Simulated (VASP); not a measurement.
Br, 4 atoms in the cell. It takes space group Cmce (No. 64, orthorhombic). The conventional cell has a = 10.846 Å, b = 4.839 Å, c = 9.203 Å, α = 90.00°, β = 90.00°, γ = 90.00°. Br (site symmetry m) has 1 Br at 2.42 Å within 3.2 Å. 

| Property | Result |
| --- | --- |
| Program | VASP 6.6.1 |
| Task | single point |
| Functional | revPBE |
| Potentials or basis | VASP PAW PBE potentials, release 64 (Br) |
| Cutoff | 520 eV |
| k mesh | 7 × 7 × 4 |
| Occupations | fermi-dirac, width 0.05 eV |
| Spin | no spin polarisation |
| Dipole correction | no |
| Further INCAR settings | ALGO = Normal; EDIFF = 1e-06; NBANDS = 22 |

Potentials or basis: VASP PAW PBE potentials, release 64 (Br).

Run with:

```console
$ cat potpaw_PBE.64/Br/POTCAR > POTCAR
$ mpirun -np 1 vasp_std > vasp.out
```

Hardware: 1 thread of Intel(R) Xeon(R) 6975P-C (Granite Rapids), with other jobs on the host.

How long does it take, and how much memory?

Wall time 3.1 min on 1 thread of Intel(R) Xeon(R) 6975P-C (Granite Rapids), with other jobs on the host, peak memory 0.49 GiB. Counts: scf iterations 14, k points 48.
